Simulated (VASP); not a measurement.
# Zn2SbO4 (P4/mmm) in VASP: single point with PBE

Aim: the single point of Zn2SbO4 with PBE.

Everything below comes from runs of VASP 6.6.1. Logs are shortened: lines on timing, memory, paths and dates and some standing lists are left out, and cuts for length are marked.

## Step 1: The cell of the first run

Symmetry: P4/mmm, No. 123, tetragonal system. Conventional cell: a = 4.211 Å, b = 4.211 Å, c = 5.998 Å, α = 90.00°, β = 90.00°, γ = 90.00°. Within 2.8 Å of Zn (site symmetry 4/mmm) lie 4 O at 2.11 Å. Zn (site symmetry 4/mmm) has 4 O at 2.11 Å within 2.8 Å. Within 2.8 Å of Sb (site symmetry 4/mmm) lie 4 O at 2.11 Å. Within 2.8 Å of O (site symmetry mmm) lie 2 Zn at 2.11 Å. O (site symmetry mmm) has 2 Zn at 2.11 Å and 2 Sb at 2.11 Å within 2.8 Å.

The cell was generated, and may not be a known phase.

## Step 2: Single point, PBE

The input, INCAR:

```
PREC = Accurate ; ENCUT = 600
EDIFF = 1E-6 ; ISMEAR = 0
SIGMA = 0.2 ; LREAL = False
LASPH = True ; NELM = 120
ALGO = Normal ; ISIF = 2
LWAVE = False ; LCHARG = False
GGA = PE ; NBANDS = 36
GGA_COMPAT = False
```

The input, KPOINTS:

```
regular mesh
0
Gamma
  3 3 4
```

The input, POSCAR:

```
Zn2SbO4
1.0
    4.2105131901      0.0000000000      0.0000000000
    0.0000000000      4.2105131901      0.0000000000
    0.0000000000      0.0000000000      5.9978897110
Zn Sb O
2 1 4
Direct
    0.5000000000      0.5000000000      0.0000000000
    0.0000000000      0.0000000000      0.5000000000
    0.0000000000      0.0000000000      0.0000000000
    0.0000000000      0.5000000000      0.5000000000
    0.5000000000      0.0000000000      0.5000000000
    0.0000000000      0.5000000000      0.0000000000
    0.5000000000      0.0000000000      0.0000000000
```

Potentials or basis: VASP PAW PBE potentials, release 64 (Zn, Sb, O).

Command:

```
$ cat potpaw_PBE.64/Zn/POTCAR potpaw_PBE.64/Sb/POTCAR potpaw_PBE.64/O/POTCAR > POTCAR
$ mpirun -np 1 vasp_std > vasp.out
```

OUTCAR:

```text
PREC = Accurate
   ENCUT = 600
   EDIFF = 1E-6
   ISMEAR = 0
   LREAL = False
   LASPH = True
   NELM = 120
   ISIF = 2
   GGA = PE

 ion  position               nearest neighbor table
   1  0.500  0.500  0.000-   6 2.11   7 2.11   7 2.11   6 2.11   3 2.98   3 2.98   3 2.98   3 2.98

   2  0.000  0.000  0.500-   4 2.11   5 2.11   4 2.11   5 2.11   3 3.00   3 3.00
   3  0.000  0.000  0.000-   6 2.11   7 2.11   6 2.11   7 2.11   1 2.98   1 2.98   1 2.98   1 2.98
                             2 3.00   2 3.00
   4  0.000  0.500  0.500-   2 2.11   2 2.11
   5  0.500  0.000  0.500-   2 2.11   2 2.11
   6  0.000  0.500  0.000-   1 2.11   3 2.11   3 2.11   1 2.11
   7  0.500  0.000  0.000-   1 2.11   3 2.11   1 2.11   3 2.11

  LATTYP: Found a simple tetragonal cell.
 ALAT       =     4.2105131901
 C/A-ratio  =     1.4245032470

  Lattice vectors:

 A1 = (   4.2105131901,   0.0000000000,   0.0000000000)
 A2 = (   0.0000000000,   4.2105131901,   0.0000000000)
 A3 = (   0.0000000000,   0.0000000000,   5.9978897110)

Analysis of symmetry for initial positions (statically):
=====================================================================
 Subroutine PRICEL returns:
 Original cell was already a primitive cell.

 Routine SETGRP: Setting up the symmetry group for a
 simple tetragonal supercell.

 Subroutine GETGRP returns: Found 16 space group operations
 (whereof 16 operations were pure point group operations)
 out of a pool of 16 trial point group operations.

The static configuration has the point symmetry D_4h.

Analysis of symmetry for dynamics (positions and initial velocities):
=====================================================================
 Subroutine PRICEL returns:
 Original cell was already a primitive cell.

 Routine SETGRP: Setting up the symmetry group for a
 simple tetragonal supercell.

 Subroutine GETGRP returns: Found 16 space group operations
 (whereof 16 operations were pure point group operations)
 out of a pool of 16 trial point group operations.

The dynamic configuration has the point symmetry D_4h.

 Subroutine INISYM returns: Found 16 space group operations
 (whereof 16 operations are pure point group operations),
 and found     1 'primitive' translations

----------------------------------------------------------------------------------------

                                     Primitive cell

  volume of cell :     106.3331

  direct lattice vectors                    reciprocal lattice vectors
     4.210513190  0.000000000  0.000000000     0.237500740  0.000000000  0.000000000
     0.000000000  4.210513190  0.000000000     0.000000000  0.237500740  0.000000000
     0.000000000  0.000000000  5.997889711     0.000000000  0.000000000  0.166725306

  length of vectors
     4.210513190  4.210513190  5.997889711     0.237500740  0.237500740  0.166725306

  position of ions in fractional coordinates (direct lattice)
     0.500000000  0.500000000  0.000000000
     0.000000000  0.000000000  0.500000000
     0.000000000  0.000000000  0.000000000
     0.000000000  0.500000000  0.500000000
     0.500000000  0.000000000  0.500000000
     0.000000000  0.500000000  0.000000000
     0.500000000  0.000000000  0.000000000

  ion indices of the primitive-cell ions
   primitive index   ion index
                 1           1
                 2           2
                 3           3
                 4           4
                 5           5
                 6           6
                 7           7

----------------------------------------------------------------------------------------

 KPOINTS: regular mesh

Automatic generation of k-mesh.
 Grid dimensions read from file:
 generate k-points for:    3    3    4

 Generating k-lattice:

  Cartesian coordinates                     Fractional coordinates (reciprocal lattice)
     0.079166913  0.000000000  0.000000000     0.333333333  0.000000000  0.000000000
     0.000000000  0.079166913  0.000000000     0.000000000  0.333333333  0.000000000
     0.000000000  0.000000000  0.041681327     0.000000000  0.000000000  0.250000000

  Length of vectors
     0.079166913  0.079166913  0.041681327

  Shift w.r.t. Gamma in fractional coordinates (k-lattice)
     0.000000000  0.000000000  0.000000000

 Subroutine IBZKPT returns following result:
 ===========================================

 Found      9 irreducible k-points:

 Following reciprocal coordinates:
            Coordinates               Weight
  0.000000  0.000000  0.000000      1.000000
  0.333333  0.000000  0.000000      4.000000
  0.333333  0.333333  0.000000      4.000000
  0.000000  0.000000  0.250000      2.000000
  0.333333  0.000000  0.250000      8.000000
  0.333333  0.333333  0.250000      8.000000
  0.000000  0.000000  0.500000      1.000000
  0.333333  0.000000  0.500000      4.000000
  0.333333  0.333333  0.500000      4.000000
   k-points           NKPTS =      9   k-points in BZ     NKDIM =      9   number of bands    NBANDS=     36
   number of dos      NEDOS =    301   number of ions     NIONS =      7
   total plane-waves  NPLWV =  62208
   dimension x,y,z NGX =    36 NGY =   36 NGZ =   48
   dimension x,y,z NGXF=    72 NGYF=   72 NGZF=   96
   ions per type =               2   1   4
   NGX,Y,Z   is equivalent  to a cutoff of  14.21, 14.21, 13.30 a.u.
   NGXF,Y,Z  is equivalent  to a cutoff of  28.43, 28.43, 26.61 a.u.
 SYSTEM =  unknown system
   PREC   = accura    normal or accurate (medium, high low for compatibility)
   ISTART =      0    job   : 0-new  1-cont  2-samecut
   ICHARG =      2    charge: 1-file 2-atom 10-const
   ISPIN  =      1    spin polarized calculation?
   LNONCOLLINEAR =      F non collinear calculations
   LSORBIT =      F    spin-orbit coupling
   LASPH  =      T    aspherical Exc in radial PAW
   ENCUT  =  600.0 eV  44.10 Ry    6.64 a.u.   8.41  8.41 11.98*2*pi/ulx,y,z
   NELM   =    120;   NELMIN=  2; NELMDL= -5     # of ELM steps
   EDIFF  = 0.1E-05   stopping-criterion for ELM
   LREAL  =      F    real-space projection
   EDIFFG = 0.1E-04   stopping-criterion for IOM
   NSW    =      0    number of steps for IOM
   IBRION =     -1    ionic relax: 0-MD 1-quasi-New 2-CG
   NFREE  =      0    steps in history (QN), initial steepest desc. (CG)
   ISIF   =      2    stress and relaxation
   ISYM   =      2    0-nonsym 1-usesym 2-fastsym
   POTIM  = 0.5000    time-step for ionic-motion
   TEBEG  =    0.0;   TEEND  =   0.0 temperature during run
   PSTRESS=    0.0 pullay stress
   NELECT =      53.0000    total number of electrons
   NUPDOWN=      -1.0000    fix difference up-down
   EMIN   =  10.00;   EMAX   =-10.00  energy-range for DOS
   EFERMI =   0.00;   METHOD = LEGACY
   ISMEAR =     0;   SIGMA  =   0.20  broadening in eV -4-tet -1-fermi 0-gaus
   EFERMI_NEDOS =   21; number of points for ismear=-14 and -15
   IALGO  =     38    algorithm
   IMIX   =      4    mixing-type and parameters
     AMIX     =   0.40;   BMIX     =  1.00
     AMIX_MAG =   1.60;   BMIX_MAG =  1.00
  volume/ion in A,a.u.               =      15.19       102.51
  Fermi-wavevector in a.u.,A,eV,Ry     =   1.298008  2.452879 22.923423  1.684824
  Thomas-Fermi vector in A             =   2.429364
   LORBIT       =      0    0 simple, 1 ext, 2 COOP (PROOUT), +10 PAW based schemes
   GGA     = PE    functional components
   LHFCALC =     F    Hartree Fock is set to
   AEXX    =    0.0000 exact exchange contribution
   IVDW    =     0    specifies the selected vdW correction
   LEPSILON=     F    determine dielectric tensor
   LRPA    =     F    only Hartree local field effects (RPA)
 non-spin polarized calculation
 Gauss-broadening in eV      SIGMA  =   0.20
  energy-cutoff  :      600.00
  volume of cell :      106.33
 maximum number of plane-waves:      3563
 NGX is ok and might be reduce to    36

 number of electron      53.0000049 magnetization

 Free energy of the ion-electron system (eV)
  ---------------------------------------------------
  ext. energy  EPLUGINS =         0.00000000
  ---------------------------------------------------
  free energy    TOTEN  =       -28.29026647 eV

  energy without entropy =      -28.20083099  energy(sigma->0) =      -28.24554873

 E-fermi :   2.1504     XC(G=0):  -9.7984

 val. band max:        2.0907309764   @ k =   0.0000   0.0000   0.0000
 cond. band min:       2.3957144530   @ k =   0.3333   0.3333   0.2500
 fundamental gap:      0.3049834765
 Fermi energy:         2.1504241918

 k-point     1 :       0.0000    0.0000    0.0000
  band No.  band energies     occupation
      1     -17.8517      2.00000
      2     -16.2803      2.00000
      3     -13.9799      2.00000
      4     -13.2768      2.00000
      5      -5.4603      2.00000
      6      -5.4603      2.00000
[... 28 lines left out ...]
     35      10.5420      0.00000
     36      11.7173      0.00000

 k-point     2 :       0.3333    0.0000    0.0000
  band No.  band energies     occupation
      1     -17.4674      2.00000
      2     -16.6714      2.00000
      3     -13.7687      2.00000
      4     -13.3967      2.00000
      5      -7.0762      2.00000
      6      -5.7769      2.00000
[... 28 lines left out ...]
     35      11.3438      0.00000
     36      11.7533      0.00000

 k-point     3 :       0.3333    0.3333    0.0000
  band No.  band energies     occupation
      1     -17.2096      2.00000
      2     -16.7970      2.00000
      3     -13.6166      2.00000
      4     -13.4327      2.00000
      5      -8.8941      2.00000
      6      -5.7491      2.00000
[... 28 lines left out ...]
     35      12.0014      0.00000
     36      12.1595      0.00000

 k-point     4 :       0.0000    0.0000    0.2500
  band No.  band energies     occupation
      1     -17.8487      2.00000
      2     -16.2789      2.00000
      3     -13.9899      2.00000
      4     -13.2807      2.00000
      5      -5.4606      2.00000
      6      -5.4606      2.00000
[... 28 lines left out ...]
     35      10.7105      0.00000
     36      11.2402      0.00000

 k-point     5 :       0.3333    0.0000    0.2500
  band No.  band energies     occupation
      1     -17.4649      2.00000
      2     -16.6697      2.00000
      3     -13.7768      2.00000
      4     -13.4015      2.00000
      5      -7.0530      2.00000
      6      -5.7773      2.00000
[... 28 lines left out ...]
     35      11.2365      0.00000
     36      11.3318      0.00000

 k-point     6 :       0.3333    0.3333    0.2500
  band No.  band energies     occupation
      1     -17.2075      2.00000
      2     -16.7954      2.00000
      3     -13.6232      2.00000
      4     -13.4378      2.00000
      5      -8.8774      2.00000
      6      -5.7483      2.00000
[... 28 lines left out ...]
     35      11.0003      0.00000
     36      11.6691      0.00000

 k-point     7 :       0.0000    0.0000    0.5000
  band No.  band energies     occupation
      1     -17.8456      2.00000
      2     -16.2775      2.00000
      3     -13.9999      2.00000
      4     -13.2846      2.00000
      5      -5.4608      2.00000
      6      -5.4608      2.00000
[... 28 lines left out ...]
     35      10.8636      0.00000
     36      10.8636      0.00000

 k-point     8 :       0.3333    0.0000    0.5000
  band No.  band energies     occupation
      1     -17.4623      2.00000
      2     -16.6680      2.00000
      3     -13.7850      2.00000
      4     -13.4063      2.00000
      5      -7.0291      2.00000
      6      -5.7777      2.00000
[... 28 lines left out ...]
     35      11.2514      0.00000
     36      11.2744      0.00000

 k-point     9 :       0.3333    0.3333    0.5000
  band No.  band energies     occupation
      1     -17.2054      2.00000
      2     -16.7938      2.00000
      3     -13.6298      2.00000
      4     -13.4428      2.00000
      5      -8.8605      2.00000
      6      -5.7475      2.00000
[... 28 lines left out ...]
     35      10.5830      0.00000
     36      11.5118      0.00000

------------------------ aborting loop because EDIFF is reached ----------------------------------------

  FORCE on cell =-STRESS in cart. coord.  units (eV):
  Direction    XX          YY          ZZ          XY          YZ          ZX
  --------------------------------------------------------------------------------------
  -------------------------------------------------------------------------------------
  Total        0.0091064      0.0091064      0.0928046      0.0000000     -0.0000000      0.0000000
  in kB        0.1372116      0.1372116      1.3983368      0.0000000     -0.0000000      0.0000000
  external PRESSURE =       0.5575866 kB  Pullay stress =       0.0000000 kB

 VOLUME and BASIS-vectors are now :
 -----------------------------------------------------------------------------
  energy-cutoff  :      600.00
  volume of cell :      106.33
      direct lattice vectors                 reciprocal lattice vectors
     4.210513190  0.000000000  0.000000000     0.237500740  0.000000000  0.000000000
     0.000000000  4.210513190  0.000000000     0.000000000  0.237500740  0.000000000
     0.000000000  0.000000000  5.997889711     0.000000000  0.000000000  0.166725306

 POSITION                                       TOTAL-FORCE (eV/Angst)
 -----------------------------------------------------------------------------------
      2.10526      2.10526      0.00000         0.000000      0.000000      0.000000
      0.00000      0.00000      2.99894         0.000000      0.000000      0.000000
      0.00000      0.00000      0.00000         0.000000      0.000000      0.000000
      0.00000      2.10526      2.99894         0.000000      0.000000      0.000000
      2.10526      0.00000      2.99894         0.000000      0.000000      0.000000
      0.00000      2.10526      0.00000         0.000000      0.000000      0.000000
      2.10526      0.00000      0.00000         0.000000      0.000000      0.000000
 -----------------------------------------------------------------------------------
    total drift:                                0.000000      0.000000     -0.000000

  FREE ENERGIE OF THE ION-ELECTRON SYSTEM (eV)
  ---------------------------------------------------
  free  energy   TOTEN  =       -28.2902664712 eV

  energy  without entropy=      -28.2008309882  energy(sigma->0) =      -28.24554873
```

Wall time 47 s (1 thread of Intel Xeon 8481C, shared host); peak memory 0.25 GiB.

Results:

```yaml
Free_energy: -28.2903 eV
Pressure: 0.1 GPa
Band_gap_on_the_k_mesh: zero (an odd number of electrons rules out a gap without spin polarisation)
```

Levels at points of the mesh, in eV from the Fermi level:
```csv
k point,band 23,band 24,band 25,band 26,band 27,band 28,band 29,band 30,band 31,band 32
"(0.00, 0.00, 0.00)",-2.61,-0.99,-0.11,-0.11,-0.06,0.46,1.61,2.40,6.63,7.57
"(0.00, 0.00, 0.50)",-2.64,-1.48,-0.31,-0.12,-0.12,0.34,0.82,5.71,5.91,6.98
```

Caveat: the k points lie up to 0.50 Å⁻¹ apart, too coarse for converged energies and pressures of a metal; spin-orbit coupling is left out, which moves the levels of the heavy elements; an odd number of electrons without spin polarisation forces a metal; a magnetic or distorted state may lie lower.

The gap in the log of VASP goes by the Fermi energy; the results here count the filled bands.